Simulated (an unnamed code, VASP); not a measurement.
## NbCd3 in VASP and in the unnamed code

```
Cd Nb
1.0
     4.21500    0.00000    0.00000
     0.00000    4.21500    0.00000
     0.00000    0.00000    4.21500
Cd Nb
3 1
Direct
  0.50000 0.50000 0.00000
  0.50000 0.00000 0.50000
  0.00000 0.50000 0.50000
  0.00000 0.00000 0.00000
```

Alike in both runs: task single point; functional PBEsol; k mesh 6 × 6 × 6; occupations fermi-dirac, width 0.05 eV; no spin polarisation.

|  | VASP | unnamed code |
| --- | --- | --- |
| version | VASP 6.6.1 | unnamed code |
| potentials or method | VASP PAW PBE potentials, release 64 (Cd, Nb_sv) | unnamed-code PAW |
| plane-wave cutoff (eV) | 520 | 420 |
| valence electrons in the cell | 49 | 73 |

The unnamed code gave:

- gap on the k mesh at the Fermi level (eV): none
- pressure (GPa): 1.4

**Question.** Which values does VASP return?

**Answer.** gap on the k mesh at the Fermi level (eV): none; pressure (GPa): 1.9.

VASP's potentials were made for PBE, not for PBEsol. A gap of «none» marks a metal or a gap that the smearing closes. VASP's potentials hold 49 valence electrons a cell and the unnamed code's 73, so a difference there can come from the potentials and not from the codes.

How long it took:

- unnamed code: 1.5 s of wall time on 2 threads of an Intel Xeon Platinum 8375C (Ice Lake), started by `dft run input.yaml --threads 2 --pin off --max-ram 5632MiB --backend cpu --events-out ev --progress --plain --runs-dir out`.

Each time is that of a single run on a shared host, so it is rough. A time includes anything else that the run computed. The unnamed code was a development build.
